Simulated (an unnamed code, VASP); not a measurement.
**One calculation of TlCl, two programs**

INCAR

```
SYSTEM = TlCl
PREC = Accurate
ENCUT = 500
EDIFF = 1E-6
ISMEAR = -1
SIGMA = 0.05
LREAL = .FALSE.
LASPH = .TRUE.
NELM = 120
ALGO = Normal
ISIF = 2
LWAVE = .FALSE.
LCHARG = .FALSE.
GGA = PS
NBANDS = 17
GGA_COMPAT = .FALSE.
```

File KPOINTS:

```
regular mesh
0
G
  7 7 7
  0 0 0
```

The input POSCAR:

```
TlCl
1.0
    3.7557331408      0.0000000000      0.0000000000
    0.0000000000      3.7557331408      0.0000000000
    0.0000000000      0.0000000000      3.7557331408
Tl Cl
1 1
Direct
    0.0000000000      0.0000000000      0.0000000000
    0.5000000000      0.5000000000      0.5000000000
```

The input input.yaml:

```yaml
crystal:
  lattice:
    - [3.7557331408, 0.0, 0.0]
    - [0.0, 3.7557331408, 0.0]
    - [0.0, 0.0, 3.7557331408]
  atoms:
    - { symbol: Tl, position: [0.0, 0.0, 0.0] }
    - { symbol: Cl, position: [0.5, 0.5, 0.5] }
kpoints:
  mp_grid: { grid: [7, 7, 7] }
scf:
  occupations: { method: fermi_dirac, width: 0.05 }
hamiltonian:
  xc: pbesol
  pseudopotentials: { kind: all_electron, lapw: { basis_error: 0.0005 } }
output:
  forces: true
  stress: true
  eigenvalues: true
```

Change from the starting cell: volume scaled by 0.94.

Alike in both runs: task single point; functional PBEsol; k mesh 7 × 7 × 7; occupations fermi-dirac, width 0.05 eV; no spin polarisation.

```csv
,VASP,unnamed code
version,VASP 6.6.1,unnamed code
potentials or method,"VASP PAW PBE potentials, release 64 (Tl_d, Cl), cutoff 500 eV","all-electron LAPW, scalar-relativistic"
```

The unnamed code gave:

```
gap on the k mesh at the Fermi level (eV) : 2.33
least direct gap on the mesh (eV)         : 2.33
pressure (GPa)                            : 0.3
```

Problem. What did VASP give for the same quantities?

Solution. gap on the k mesh at the Fermi level (eV): 2.34; least direct gap on the mesh (eV): 2.34; pressure (GPa): 0.3.

VASP's potentials were made for PBE, not for PBEsol. The unnamed code ran all-electron here, and VASP with PAW potentials.

Spin-orbit coupling is off throughout.

Run times:

- unnamed code: 6.2 s of wall time on 1 thread of an Arm Neoverse V2, started by `dft run input.yaml --threads 1 --pin off --max-ram 3072MiB --backend cpu --events-out ev --progress --plain --runs-dir out`.

Each run was timed once on a host shared with other jobs, which can slow it. A run may also have computed things that aren't shown. The unnamed code was a development build. These times show the scale of the cost.
